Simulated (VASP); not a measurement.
# AlAs: relaxation of the atoms with PBEsol

Crystal: AlAs.

```
CELL_PARAMETERS angstrom
-0.02292 2.82039 2.82039
2.82039 -0.02292 2.82039
2.82039 2.82039 -0.02292
ATOMIC_POSITIONS crystal
Al 0.99935 0.99935 0.99935
As 0.25065 0.25065 0.25065
```

This cell differs from its parent crystal: strained cell.

```json
{
 "Program": "VASP 6.6.1",
 "Task": "relaxation of the atoms",
 "Functional": "PBEsol",
 "Potentials or basis": "VASP PAW PBE potentials, release 64 (Al, As)",
 "Cutoff": "450 eV",
 "k mesh": "9 × 9 × 9",
 "Occupations": "gaussian, width 0.02 eV",
 "Spin": "no spin polarisation",
 "Dipole correction": "no",
 "Further INCAR settings": "ALGO = Normal; EDIFF = 1e-07; IBRION = 2; EDIFFG = -0.002; NSW = 60"
}
```

```yaml
Pressure_after_relaxing: 0.7 GPa
Band_gap_on_the_k_mesh: 1.32 eV (least direct gap 1.89 eV)
```

Stress tensor (GPa, compression positive):
```
0.70 0.41 0.41
0.41 0.70 0.41
0.41 0.41 0.70
```

Final structure:
```
Al As
1.0
    -0.02292    2.82039    2.82039
     2.82039   -0.02292    2.82039
     2.82039    2.82039   -0.02292
Al As
1 1
Direct
  0.99935 0.99935 0.99935
  0.25065 0.25065 0.25065
```

Levels at points of the mesh, in eV from the valence-band top:
```
           k point  band 2  band 3  band 4  band 5  band 6  band 7
(0.00, 0.00, 0.00)   -0.10   -0.10    0.00    1.89    4.15    4.15
```

Run time: 35 s on 1 thread of AMD EPYC 7R13, with other jobs on the host, peak memory 0.14 GiB.

Caveat: the cell differs from its parent crystal (strained cell); the relaxation stopped at its first step, so nothing moved; the PAW data sets were made with another functional, which shifts forces and pressure a little; an odd mesh through Γ misses points on the zone boundary, where band edges can lie.
